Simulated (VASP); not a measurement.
Input of a VASP 6.6.1 run:

The input POSCAR:

```
PtS2
1.0
    3.6059312036      0.0000000000      0.0000000000
   -1.8029656018      3.0766778587      0.0000000000
    0.0000000000      0.0000000000      5.1227110550
Pt S
1 2
Direct
    0.0000000000      0.0000000000      0.0000000000
    0.3346053222      0.6692106443      0.2367993083
    0.6653946778      0.3307893557      0.7632006917
```

File INCAR.step1:

```
SYSTEM = PtS2
PREC = Accurate ; ENCUT = 520
EDIFF = 1E-5 ; ISMEAR = 0
SIGMA = 0.01 ; LREAL = .FALSE.
LASPH = .TRUE. ; NELM = 60
ALGO = Normal ; ISIF = 2
LWAVE = .TRUE. ; GGA = PE
NBANDS = 18 ; KPAR = 2
```

File INCAR.step2:

```
SYSTEM = PtS2
PREC = Accurate ; ENCUT = 520
EDIFF = 1E-7 ; ISMEAR = 0
SIGMA = 0.01 ; LREAL = .FALSE.
LASPH = .TRUE. ; NELM = 60
ALGO = Normal ; ISIF = 2
LWAVE = .FALSE. ; LCHARG = .TRUE.
GGA = PE ; LHFCALC = .TRUE.
HFSCREEN = 0.2079 ; PRECFOCK = Normal
LVHAR = .TRUE. ; ISTART = 1
NBANDS = 18 ; KPAR = 2
```

The input KPOINTS:

```
regular mesh
0
G
  6 6 4
  0 0 0
```

Potentials or basis: VASP PAW PBE potentials, release 64 (Pt, S).

The run is started by

```bash
$ cat potpaw_PBE.64/Pt/POTCAR potpaw_PBE.64/S/POTCAR > POTCAR
$ cp INCAR.step1 INCAR
$ mpirun -np 2 vasp_std > vasp.out
$ cp INCAR.step2 INCAR
$ mpirun -np 2 vasp_std > vasp.out
```

Question: What does it give for the pressure?

Answer: -2.8 GPa.

Question: Predict the band gap on the k mesh.

Answer: 1.36 eV (least direct gap 2.08 eV).

Question: Estimate the largest force.

Answer: 0.404 eV/Å.

Stress tensor (GPa, compression positive):
```
-5.00  0.00  0.00
 0.00 -2.67  0.21
 0.00  0.21 -0.72
```

Caveat: the cell differs from its parent crystal (uniaxial x strain +1.5%); the PAW data sets were made with another functional, which shifts forces and pressure a little; spin-orbit coupling is left out, which moves the levels of the heavy elements. A k mesh can miss the band edges.

Cost: the HSE06 single point behind this (3 atoms in its input) needed 57 min of wall time on 2 MPI ranks of Intel Xeon Platinum 8488C (Sapphire Rapids). The host was shared with other jobs.
